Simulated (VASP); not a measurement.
SnGe, 4 atoms in the cell. The cell holds a slab with vacuum, 4 atoms: a = 4.338 Å, b = 4.338 Å, c = 19.054 Å, α = 90.00°, β = 90.00°, γ = 120.00°.  This cell differs from its parent crystal: layers slid over each other.

| Item | Value |
| --- | --- |
| Program | VASP 6.6.1 |
| Task | single point |
| Functional | PBE |
| Dispersion | D3(BJ) |
| Potentials or basis | VASP PAW PBE potentials, release 64 (Ge_d, Sn_d) |
| Cutoff | 410 eV |
| k mesh | 9 × 9 × 1 |
| Occupations | gaussian, width 0.05 eV |
| Spin | no spin polarisation |
| Dipole correction | yes |
| Further INCAR settings | ALGO = Normal; EDIFF = 1e-06; NBANDS = 36; NELMDL = -8 |

Potentials or basis: VASP PAW PBE potentials, release 64 (Ge_d, Sn_d).

Command:

```console
$ cat potpaw_PBE.64/Ge_d/POTCAR potpaw_PBE.64/Sn_d/POTCAR > POTCAR
$ mpirun -np 1 vasp_std > vasp.out
```

Hardware: 1 thread of Oxide Virtual Turin-like Processor (shared host).

How long does it take, and how much memory?

Run time: 16 min on 1 thread of Oxide Virtual Turin-like Processor, with other jobs on the host, peak memory 0.46 GiB. Counts: scf iterations 24, k points 41.
